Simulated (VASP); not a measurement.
# CaPd (Pm-3m) in VASP: notebook

CaPd is run at these levels: LDA; tasks: single point.

All numbers are computed with VASP 6.6.1; they aren't measurements. Logs are shortened: lines on timing, memory, paths and dates and some standing lists are left out, and cuts for length are marked.

## (1) The cell of the first run

The structure is cubic, space group Pm-3m (No. 221). Conventional cell: a = 3.506 Å, b = 3.506 Å, c = 3.506 Å, α = 90.00°, β = 90.00°, γ = 90.00°. Within 4.0 Å of Ca (site symmetry m-3m) lie 8 Pd at 3.04 Å and 6 Ca at 3.51 Å. Pd (site symmetry m-3m) has 8 Ca at 3.04 Å and 6 Pd at 3.51 Å within 4.0 Å.

## (2) Single point, LDA

POSCAR

```
CaPd
1.0
    3.5056854800      0.0000000000      0.0000000000
    0.0000000000      3.5056854800      0.0000000000
    0.0000000000      0.0000000000      3.5056854800
Ca Pd
1 1
Direct
    0.0000000000      0.0000000000      0.0000000000
    0.5000000000      0.5000000000      0.5000000000
```

INCAR.step1

```
PREC = Accurate ; ENCUT = 400
EDIFF = 1E-6 ; ISMEAR = -1
SIGMA = 0.1 ; LREAL = False
LASPH = True ; NELM = 120
ALGO = Normal ; ISIF = 2
LWAVE = False ; LCHARG = True
LMAXMIX = 4 ; GGA = CA
NBANDS = 17 ; GGA_COMPAT = False
NEDOS = 2001 ; LORBIT = 11
```

KPOINTS.step1

```
Automatic mesh
0
Gamma
  9 9 9
```

INCAR.step2

```
PREC = Accurate ; ENCUT = 400
EDIFF = 1E-6 ; ISMEAR = -5
SIGMA = 0.1 ; LREAL = False
LASPH = True ; NELM = 120
ALGO = Normal ; ISIF = 2
LWAVE = False ; LCHARG = False
LMAXMIX = 4 ; GGA = CA
LORBIT = 11 ; NBANDS = 17
NEDOS = 2001 ; ICHARG = 11
GGA_COMPAT = False
```

KPOINTS.step2

```
Automatic mesh
0
Gamma
  14 14 14
```

Potentials or basis: VASP PAW LDA potentials, release 64 (Ca_sv, Pd).

Command:

```
$ cat potpaw_LDA.64/Ca_sv/POTCAR potpaw_LDA.64/Pd/POTCAR > POTCAR
$ cp INCAR.step1 INCAR
$ cp KPOINTS.step1 KPOINTS
$ mpirun -np 1 vasp_std > vasp.out
$ cp INCAR.step2 INCAR
$ cp KPOINTS.step2 KPOINTS
$ mpirun -np 1 vasp_std > vasp.out
```

OUTCAR:

```text
PREC = Accurate
   ENCUT = 400
   EDIFF = 1E-6
   ISMEAR = -5
   LREAL = False
   LASPH = True
   NELM = 120
   ISIF = 2
   GGA = CA
   LORBIT = 11
   ICHARG = 11

 ion  position               nearest neighbor table
   1  0.000  0.000  0.000-   2 3.04   2 3.04   2 3.04   2 3.04   2 3.04   2 3.04   2 3.04   2 3.04

   2  0.500  0.500  0.500-   1 3.04   1 3.04   1 3.04   1 3.04   1 3.04   1 3.04   1 3.04   1 3.04

  LATTYP: Found a simple cubic cell.
 ALAT       =     3.5056854800

  Lattice vectors:

 A1 = (   3.5056854800,   0.0000000000,   0.0000000000)
 A2 = (   0.0000000000,   3.5056854800,   0.0000000000)
 A3 = (   0.0000000000,   0.0000000000,   3.5056854800)

Analysis of symmetry for initial positions (statically):
=====================================================================
 Subroutine PRICEL returns:
 Original cell was already a primitive cell.

 Routine SETGRP: Setting up the symmetry group for a
 simple cubic supercell.

 Subroutine GETGRP returns: Found 48 space group operations
 (whereof 48 operations were pure point group operations)
 out of a pool of 48 trial point group operations.

The static configuration has the point symmetry O_h .

Analysis of symmetry for dynamics (positions and initial velocities):
=====================================================================
 Subroutine PRICEL returns:
 Original cell was already a primitive cell.

 Routine SETGRP: Setting up the symmetry group for a
 simple cubic supercell.

 Subroutine GETGRP returns: Found 48 space group operations
 (whereof 48 operations were pure point group operations)
 out of a pool of 48 trial point group operations.

The dynamic configuration has the point symmetry O_h .

 Subroutine INISYM returns: Found 48 space group operations
 (whereof 48 operations are pure point group operations),
 and found     1 'primitive' translations

----------------------------------------------------------------------------------------

                                     Primitive cell

  volume of cell :      43.0843

  direct lattice vectors                    reciprocal lattice vectors
     3.505685480  0.000000000  0.000000000     0.285250918  0.000000000  0.000000000
     0.000000000  3.505685480  0.000000000     0.000000000  0.285250918  0.000000000
     0.000000000  0.000000000  3.505685480     0.000000000  0.000000000  0.285250918

  length of vectors
     3.505685480  3.505685480  3.505685480     0.285250918  0.285250918  0.285250918

  position of ions in fractional coordinates (direct lattice)
     0.000000000  0.000000000  0.000000000
     0.500000000  0.500000000  0.500000000

  ion indices of the primitive-cell ions
   primitive index   ion index
                 1           1
                 2           2

----------------------------------------------------------------------------------------

 KPOINTS: Automatic mesh

Automatic generation of k-mesh.
 Grid dimensions read from file:
 generate k-points for:   14   14   14

 Generating k-lattice:

  Cartesian coordinates                     Fractional coordinates (reciprocal lattice)
     0.020375066  0.000000000  0.000000000     0.071428571  0.000000000  0.000000000
     0.000000000  0.020375066  0.000000000     0.000000000  0.071428571  0.000000000
     0.000000000  0.000000000  0.020375066     0.000000000  0.000000000  0.071428571

  Length of vectors
     0.020375066  0.020375066  0.020375066

  Shift w.r.t. Gamma in fractional coordinates (k-lattice)
     0.000000000  0.000000000  0.000000000

 TETIRR: Found   1360 inequivalent tetrahedra from    16464

 Subroutine IBZKPT returns following result:
 ===========================================

 Found    120 irreducible k-points:

 Following reciprocal coordinates:
            Coordinates               Weight
  0.000000  0.000000  0.000000      1.000000
  0.071429  0.000000  0.000000      6.000000
  0.142857  0.000000  0.000000      6.000000
  0.214286  0.000000  0.000000      6.000000
  0.285714  0.000000  0.000000      6.000000
  0.357143  0.000000  0.000000      6.000000
[... 16 lines left out ...]
  0.285714  0.214286  0.000000     24.000000
  0.357143  0.214286  0.000000     24.000000
 [... further k-points ...]
   k-points           NKPTS =    120   k-points in BZ     NKDIM =    120   number of bands    NBANDS=     17
   number of dos      NEDOS =   2001   number of ions     NIONS =      2
   total plane-waves  NPLWV =  13824
   dimension x,y,z NGX =    24 NGY =   24 NGZ =   24
   dimension x,y,z NGXF=    48 NGYF=   48 NGZF=   48
   ions per type =               1   1
   NGX,Y,Z   is equivalent  to a cutoff of  11.38, 11.38, 11.38 a.u.
   NGXF,Y,Z  is equivalent  to a cutoff of  22.76, 22.76, 22.76 a.u.
 SYSTEM =  unknown system
   PREC   = accura    normal or accurate (medium, high low for compatibility)
   ISTART =      0    job   : 0-new  1-cont  2-samecut
   ICHARG =     11    charge: 1-file 2-atom 10-const
   ISPIN  =      1    spin polarized calculation?
   LNONCOLLINEAR =      F non collinear calculations
   LSORBIT =      F    spin-orbit coupling
   LASPH  =      T    aspherical Exc in radial PAW
   ENCUT  =  400.0 eV  29.40 Ry    5.42 a.u.   5.72  5.72  5.72*2*pi/ulx,y,z
   NELM   =    120;   NELMIN=  2; NELMDL=  0     # of ELM steps
   EDIFF  = 0.1E-05   stopping-criterion for ELM
   LREAL  =      F    real-space projection
   EDIFFG = 0.1E-04   stopping-criterion for IOM
   NSW    =      0    number of steps for IOM
   IBRION =     -1    ionic relax: 0-MD 1-quasi-New 2-CG
   NFREE  =      0    steps in history (QN), initial steepest desc. (CG)
   ISIF   =      2    stress and relaxation
   ISYM   =      2    0-nonsym 1-usesym 2-fastsym
   POTIM  = 0.5000    time-step for ionic-motion
   TEBEG  =    0.0;   TEEND  =   0.0 temperature during run
   PSTRESS=    0.0 pullay stress
   NELECT =      20.0000    total number of electrons
   NUPDOWN=      -1.0000    fix difference up-down
   EMIN   =  10.00;   EMAX   =-10.00  energy-range for DOS
   EFERMI =   0.00;   METHOD = LEGACY
   ISMEAR =    -5;   SIGMA  =   0.10  broadening in eV -4-tet -1-fermi 0-gaus
   EFERMI_NEDOS =   21; number of points for ismear=-14 and -15
   IALGO  =     38    algorithm
   IMIX   =      4    mixing-type and parameters
     AMIX     =   0.40;   BMIX     =  1.00
     AMIX_MAG =   1.60;   BMIX_MAG =  1.00
  volume/ion in A,a.u.               =      21.54       145.37
  Fermi-wavevector in a.u.,A,eV,Ry     =   1.267589  2.395396 21.861603  1.606782
  Thomas-Fermi vector in A             =   2.400729
   LORBIT       =     11    0 simple, 1 ext, 2 COOP (PROOUT), +10 PAW based schemes
   GGA     = CA    functional components
   LHFCALC =     F    Hartree Fock is set to
   AEXX    =    0.0000 exact exchange contribution
   IVDW    =     0    specifies the selected vdW correction
   LEPSILON=     F    determine dielectric tensor
   LRPA    =     F    only Hartree local field effects (RPA)
 non-spin polarized calculation
 Fermi weights with tetrahedron method with Bloechl corrections
  energy-cutoff  :      400.00
  volume of cell :       43.08
 maximum number of plane-waves:       804
 NGX is ok and might be reduce to    24

 number of electron      20.0000013 magnetization

 Free energy of the ion-electron system (eV)
  ---------------------------------------------------
  ext. energy  EPLUGINS =         0.00000000
  ---------------------------------------------------
  free energy    TOTEN  =        -9.97295096 eV

  energy without entropy =       -9.97295096  energy(sigma->0) =       -9.97295096

 E-fermi :   5.1161     XC(G=0): -10.8501

 val. band max:        5.1706824698   @ k =   0.5000   0.4286   0.2857
 cond. band min:       4.9362950213   @ k =   0.5000   0.2143   0.1429
 fundamental gap:     -0.2343874486
 Fermi energy:         5.1160669381

 k-point     1 :       0.0000    0.0000    0.0000
  band No.  band energies     occupation
      1     -34.8148      2.00000
      2     -16.0445      2.00000
      3     -16.0445      2.00000
      4     -16.0445      2.00000
      5      -0.0681      2.00000
      6       1.8098      2.00000
[... 9 lines left out ...]
     16      12.5821      0.00000
     17      12.5821      0.00000

 k-point     2 :       0.0714    0.0000    0.0000
  band No.  band energies     occupation
      1     -34.8137      2.00000
      2     -16.0581      2.00000
      3     -16.0436      2.00000
      4     -16.0436      2.00000
      5       0.0109      2.00000
      6       1.8290      2.00000
[... 9 lines left out ...]
     16      12.3101      0.00000
     17      12.9405      0.00000

 k-point     3 :       0.1429    0.0000    0.0000
  band No.  band energies     occupation
      1     -34.8106      2.00000
      2     -16.0962      2.00000
      3     -16.0412      2.00000
      4     -16.0412      2.00000
      5       0.2426      2.00000
      6       1.8839      2.00000
[... 9 lines left out ...]
     16      11.7313      0.00000
     17      13.7015      0.00000

 k-point     4 :       0.2143    0.0000    0.0000
  band No.  band energies     occupation
      1     -34.8060      2.00000
      2     -16.1506      2.00000
      3     -16.0376      2.00000
      4     -16.0376      2.00000
      5       0.6089      2.00000
      6       1.9665      2.00000
[... 9 lines left out ...]
     16      11.2644      0.00000
     17      14.6208      0.00000
[... 343 lines left out ...]
      1     -34.7975      2.00000
      2     -16.1465      2.00000
      3     -16.1311      2.00000
      4     -16.0293      2.00000
      5       1.1594      2.00000
      6       2.1358      2.00000
[... 9 lines left out ...]
     16      11.9641      0.00000
     17      13.3694      0.00000

 k-point    23 :       0.2857    0.2143    0.0000
  band No.  band energies     occupation
      1     -34.7926      2.00000
      2     -16.1967      2.00000
      3     -16.1311      2.00000
      4     -16.0246      2.00000
      5       1.4811      2.00000
      6       2.2052      2.00000
[... 9 lines left out ...]
     16      11.7109      0.00000
     17      13.7311      0.00000

 k-point    24 :       0.3571    0.2143    0.0000
  band No.  band energies     occupation
      1     -34.7881      2.00000
      2     -16.2468      2.00000
      3     -16.1257      2.00000
      4     -16.0203      2.00000
      5       1.7519      2.00000
      6       2.2525      2.00000
[... 9 lines left out ...]
     16      11.5612      0.00000
     17      14.2945      0.00000

 [... further k-points ...]

------------------------ aborting loop because EDIFF is reached ----------------------------------------

  FORCE on cell =-STRESS in cart. coord.  units (eV):
  Direction    XX          YY          ZZ          XY          YZ          ZX
  --------------------------------------------------------------------------------------
  -------------------------------------------------------------------------------------
  Total       -1.0070897     -1.0070897     -1.0070897     -0.0000000      0.0000000      0.0000000
  in kB      -37.4506952    -37.4506952    -37.4506952     -0.0000000      0.0000000      0.0000000
  external PRESSURE =     -37.4506952 kB  Pullay stress =       0.0000000 kB

 VOLUME and BASIS-vectors are now :
 -----------------------------------------------------------------------------
  energy-cutoff  :      400.00
  volume of cell :       43.08
      direct lattice vectors                 reciprocal lattice vectors
     3.505685480  0.000000000  0.000000000     0.285250918  0.000000000  0.000000000
     0.000000000  3.505685480  0.000000000     0.000000000  0.285250918  0.000000000
     0.000000000  0.000000000  3.505685480     0.000000000  0.000000000  0.285250918

 POSITION                                       TOTAL-FORCE (eV/Angst)
 -----------------------------------------------------------------------------------
      0.00000      0.00000      0.00000         0.000000      0.000000      0.000000
      1.75284      1.75284      1.75284         0.000000      0.000000      0.000000
 -----------------------------------------------------------------------------------
    total drift:                                0.000000      0.000000     -0.000000

  FREE ENERGIE OF THE ION-ELECTRON SYSTEM (eV)
  ---------------------------------------------------
  free  energy   TOTEN  =        -9.9729509579 eV

  energy  without entropy=       -9.9729509579  energy(sigma->0) =       -9.97295096

 total charge

# of ion       s       p       d       tot
------------------------------------------
    1        2.070   5.843   0.267   8.180
    2        0.580   0.185   8.609   9.373
--------------------------------------------------
tot          2.651   6.028   8.875  17.554
```

It took 56 s on 1 thread of Intel Xeon (Emerald Rapids), shared host; peak memory 0.18 GiB.

Results:

```
Valence electrons inside the program's atomic spheres : Ca 8.18; Pd 9.37
```

Levels at points of the mesh, in eV from the Fermi level:
```tsv
k point	band 6	band 7	band 8	band 9	band 10	band 11	band 12	band 13	band 14	band 15
(0.00, 0.00, 0.00)	-3.31	-3.31	-1.96	-1.96	-1.96	3.01	3.01	5.77	5.77	5.77
(0.50, 0.00, 0.00)	-2.87	-2.20	-2.20	-1.81	-1.58	-0.32	2.27	3.48	3.48	5.42
(0.50, 0.50, 0.00)	-3.29	-2.48	-2.48	-1.39	0.20	1.52	1.52	3.38	5.26	5.26
(0.50, 0.50, 0.50)	-2.75	-2.75	-1.36	-1.36	0.46	0.46	0.46	4.56	6.42	6.42
```

## (3) Single point, LDA

POSCAR is that of step 2.

INCAR.step1

```
PREC = Accurate
ENCUT = 400
EDIFF = 1E-6
ISMEAR = -1
SIGMA = 0.1
LREAL = False
LASPH = True
NELM = 120
ALGO = Normal
ISIF = 2
LWAVE = False
LCHARG = True
LMAXMIX = 4
NBANDS = 17
GGA_COMPAT = False
NEDOS = 2001
LORBIT = 11
```

KPOINTS.step1 is that of step 2.

INCAR.step2

```
PREC = Accurate
ENCUT = 400
EDIFF = 1E-6
ISMEAR = -5
SIGMA = 0.1
LREAL = False
LASPH = True
NELM = 120
ALGO = Normal
ISIF = 2
LWAVE = False
LCHARG = False
LMAXMIX = 4
LORBIT = 10
NBANDS = 17
NEDOS = 1001
ICHARG = 11
GGA_COMPAT = False
```

KPOINTS.step2 is that of step 2.

Potentials or basis: VASP PAW LDA potentials, release 64 (Ca_sv, Pd).

Command:

```
$ cat potpaw_LDA.64/Ca_sv/POTCAR potpaw_LDA.64/Pd/POTCAR > POTCAR
$ cp INCAR.step1 INCAR
$ cp KPOINTS.step1 KPOINTS
$ mpirun -np 1 vasp_std > vasp.out
$ cp INCAR.step2 INCAR
$ cp KPOINTS.step2 KPOINTS
$ mpirun -np 1 vasp_std > vasp.out
```

Wall time 32 s (1 thread of Intel Xeon 8481C, shared host); peak memory 0.18 GiB.

The run converged. Its results:

```yaml
Valence_electrons_inside_the_program's_atomic_spheres: Ca 8.18; Pd 9.37
```

Levels at points of the mesh, in eV from the Fermi level:
```tsv
k point	band 6	band 7	band 8	band 9	band 10	band 11	band 12	band 13	band 14	band 15
(0.00, 0.00, 0.00)	-3.31	-3.31	-1.96	-1.96	-1.96	3.01	3.01	5.77	5.77	5.77
(0.50, 0.00, 0.00)	-2.87	-2.20	-2.20	-1.81	-1.58	-0.32	2.27	3.48	3.48	5.42
(0.50, 0.50, 0.00)	-3.29	-2.48	-2.48	-1.39	0.20	1.52	1.52	3.38	5.26	5.26
(0.50, 0.50, 0.50)	-2.75	-2.75	-1.36	-1.36	0.46	0.46	0.46	4.56	6.42	6.42
```
